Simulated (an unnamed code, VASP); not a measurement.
# CuO: VASP beside the unnamed code

Contents of INCAR:

```
PREC = Accurate ; ENCUT = 600
EDIFF = 1E-6 ; ISMEAR = -5
SIGMA = 0.1 ; LREAL = False
LASPH = True ; NELM = 200
ALGO = Normal ; ISIF = 2
LWAVE = False ; LCHARG = False
ISPIN = 2 ; MAGMOM = 0.16 0.08
LORBIT = 11 ; LMAXMIX = 4
GGA = PE ; NBANDS = 20
GGA_COMPAT = False
```

KPOINTS

```
Automatic mesh
0
Gamma
  7 7 7
```

POSCAR

```
CuO
1.0
    0.0000000000      2.2506257200      2.2506257200
    2.2506257200      0.0000000000      2.2506257200
    2.2506257200      2.2506257200      0.0000000000
Cu O
1 1
Direct
    0.0000000000      0.0000000000      0.0000000000
    0.2500000000      0.2500000000      0.2500000000
```

Input for the unnamed code:

```yaml
crystal:
  lattice:
    - [0.0, 2.25062572, 2.25062572]
    - [2.25062572, 0.0, 2.25062572]
    - [2.25062572, 2.25062572, 0.0]
  atoms:
    - { symbol: Cu, position: [0.0, 0.0, 0.0] }
    - { symbol: O, position: [0.25, 0.25, 0.25] }
kpoints:
  mp_grid: { grid: [7, 7, 7], shift: [0, 0, 0] }
magnetization:
  spin_polarized: true
scf:
  occupations: { method: tetrahedron }
  initial_density: { chi_scale: 0.3 }
hamiltonian:
  pseudopotentials: { kind: paw }
  xc: pbe
basis:
  ecutwfc: 420
output:
  forces: true
  stress: true
  eigenvalues: true
accuracy: high
```

Alike in both runs: task single point; functional PBE; k mesh 7 × 7 × 7; occupations tetrahedron; collinear spin.

|  | VASP | unnamed code |
| --- | --- | --- |
| version | VASP 6.6.1 | unnamed code |
| potentials or method | VASP PAW PBE potentials, release 64 (Cu, O), cutoff 600 eV | PAW plane waves |
| valence electrons in the cell | 17 | 25 |

```tsv
	VASP	unnamed code	unnamed code less VASP
gap on the k mesh at the Fermi level (eV)	none	none	-
pressure (GPa)	2.8	2.2	-0.57
net moment per atom (μB)	0.12	0.11	-0.007
size of the moment on the site where the two differ most (μB)	0.15	0.14	-0.010
```

Site moments also hang on the region over which each program counts them. A gap of «none» marks a metal or a gap that the smearing closes. VASP's potentials hold 17 valence electrons a cell and the unnamed code's 25, so a difference there can come from the potentials and not from the codes. The unnamed code's warnings: band table not solved further, no starting moments, stability check not made, tetrahedron derivatives may miss energy slope.

Run times:

|  | VASP | unnamed code |
| --- | --- | --- |
| wall time | not given | 2 s |
| run on | 1 core | 1 thread |
| processor | Intel Xeon 8259CL | Intel Xeon 6975P-C (Granite Rapids) |
| launch command | `mpirun -np 1 vasp_std > vasp.out` | `dft run input.yaml --threads 1 --pin off --max-ram 2560MiB --backend cpu --events-out ev --progress --plain --runs-dir out` |

Each run was timed once on a shared host, so it is rough. A time includes anything else that the run computed. The unnamed code was a development build. These times show the scale of the cost.
